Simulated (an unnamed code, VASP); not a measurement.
**Os3N2 in VASP and in the unnamed code**

```
Os N
1.0
     3.03791    0.00000    0.00000
    -1.51895    2.63090    0.00000
     0.00000    0.00000    9.58465
Os N
3 2
Direct
  0.00000 0.00000 0.00000
  0.33333 0.66667 0.77047
  0.66667 0.33333 0.22953
  0.33333 0.66667 0.30569
  0.66667 0.33333 0.69431
```

Alike in both runs: functional PBE; k mesh 12 × 12 × 4; occupations gaussian, width 0.1 eV; no spin polarisation.

The unnamed code relaxed the structure, and its values are those at the end. VASP's run is a single point on that final structure, the one shown.

```csv
,VASP,unnamed code
version,VASP 6.6.1,unnamed code
potentials or method,"VASP PAW PBE potentials, release 64 (Os, N)","scalar-relativistic, plane waves, PAW"
plane-wave cutoff (eV),520,420
valence electrons in the cell,34,58
```

VASP gave:

| Quantity | Value |
| --- | --- |
| gap on the k mesh at the Fermi level (eV) | none |
| pressure (GPa) | 2.2 |
| rms of the force components (eV/Å) | 0.133 |

Problem. What did the unnamed code give for the same quantities?

Solution. gap on the k mesh at the Fermi level (eV): none; pressure (GPa): 0.0; rms of the force components (eV/Å): 0.000.

A gap of «none» marks a metal or a gap that the smearing closes. The functional is the same, so the differences come from potentials, cutoffs and numerics. VASP's potentials hold 34 valence electrons a cell and the unnamed code's 58, so a difference there can come from the potentials and not from the codes.

Neither program's run includes spin-orbit coupling.

How long it took:

- unnamed code: 20 s of wall time on 1 thread of an Arm Neoverse V2, started by `dft run input.yaml --threads 1 --pin off --max-ram 2560MiB --backend cpu --events-out ev --progress --plain --runs-dir out`.

Each time is that of a single run on a host shared with other jobs, which can slow it. The unnamed code's time covers its whole relaxation, of 2 steps. The unnamed code was a development build.
